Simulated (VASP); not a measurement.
Input of a VASP 6.6.1 run:

File INCAR:

```
SYSTEM = P
PREC     = Accurate       ! precision mode
ENCUT    = 400            ! plane-wave cutoff, eV
EDIFF    = 1E-8           ! SCF threshold, eV
ISMEAR   = -1             ! smearing method
SIGMA    = 0.02           ! smearing width, eV
LREAL    = .False.        ! projectors in reciprocal space
LASPH    = .True.         ! aspherical terms in the spheres
NELM     = 120            ! most SCF steps
ALGO     = Normal         ! electronic algorithm
ISIF     = 2              ! what is computed and relaxed
LWAVE    = .False.        ! write WAVECAR
LCHARG   = .False.        ! write CHGCAR
LDIPOL   = .True.       
IDIPOL   = 3            
DIPOL    = 0.5 0.5 0.500
GGA      = PE             ! functional
LEFG     = .True.       
NBANDS   = 8              ! bands
GGA_COMPAT= .False.      
NELMDL   = -8
```

The input KPOINTS:

```
Automatic mesh
0
Gamma
  15 15 1
  0 0 0
```

The input POSCAR:

```
P
1.0
    2.2809283490      0.0000000000      0.0000000000
    0.0000000000      2.2809283490      0.0000000000
    0.0000000000      0.0000000000     16.0000000000
P
1
Direct
    0.0000000000      0.0000000000      0.5000000000
```

Potentials or basis: VASP PAW PBE potentials, release 64 (P).

The run is started by

```sh
$ cat potpaw_PBE.64/P/POTCAR > POTCAR
$ mpirun -np 1 vasp_std > vasp.out
```

Question: What does it give for the band gap on the k mesh?

Answer: Zero (an odd number of electrons rules out a gap without spin polarisation).

Electric field gradients, principal values (V/Å²):
| atom | least | middle | greatest (by size) |
| --- | --- | --- | --- |
| 1 P | 9.362 | 9.362 | -18.725 |

Caveat: without QUAD_EFG the Cq values of the log hold for a quadrupole moment of 1 mb, not for the nuclei; an odd number of electrons without spin polarisation forces a metal; a magnetic or distorted state may lie lower.

The VASP run behind this took 22 s on one MPI rank of Intel Xeon 8481C. The host was shared, so the time is rough.
